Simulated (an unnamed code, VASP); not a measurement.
## Two plane-wave programs on MgSe

```
Mg Se
1.0
    -0.03375    2.93138    2.93138
     2.93138   -0.03375    2.93138
     2.93138    2.93138   -0.03375
Mg Se
1 1
Direct
  0.99890 0.99890 0.99890
  0.25110 0.25110 0.25110
```

Change from the starting cell: strained cell.

Alike in both runs: functional LDA; k mesh 6 × 6 × 6; occupations gaussian, width 0.02 eV; no spin polarisation.

The unnamed code relaxed the structure, and its values are those at the end. VASP's run is a single point on that final structure, the one shown.

```csv
,VASP,unnamed code
version,VASP 6.6.1,unnamed code
potentials or method,"VASP PAW LDA potentials, release 64 (Mg, Se), cutoff 600 eV","scalar-relativistic, plane waves, PAW"
valence electrons in the cell,8,26
```

The unnamed code gave:

```
gap on the k mesh at the Fermi level (eV) : 2.42
least direct gap on the mesh (eV)         : 2.42
pressure (GPa)                            : -0.6
```

Problem. What did VASP give for the same quantities?

Solution. gap on the k mesh at the Fermi level (eV): 2.44; least direct gap on the mesh (eV): 2.44; pressure (GPa): -0.8.

The unnamed code warns that its potentials were made for another functional, while VASP's fit it. LDA's correlation is that of Perdew and Zunger in VASP and of Perdew and Wang (1992) in the unnamed code. VASP's potentials hold 8 valence electrons a cell and the unnamed code's 26, so a difference there can come from the potentials and not from the codes. The unnamed code's warnings: stress scf threshold loose.

How long it took:

|  | unnamed code | VASP |
| --- | --- | --- |
| wall time | 1.2 s | not given |
| run on | 4 threads | 1 core |
| processor | Intel Xeon Platinum 8559C (Emerald Rapids) | AMD EPYC 7R13 (Zen 3) |
| launch command | `dft run input.yaml --threads 4 --pin off --max-ram 10240MiB --backend cpu --events-out ev --progress --plain --runs-dir out` | `mpirun -np 1 vasp_std > vasp.out` |

Each run was timed once on a host shared with other jobs, which can slow it. The unnamed code's time covers its whole relaxation, of 2 steps. The unnamed code was a development build. These times show the scale of the cost.
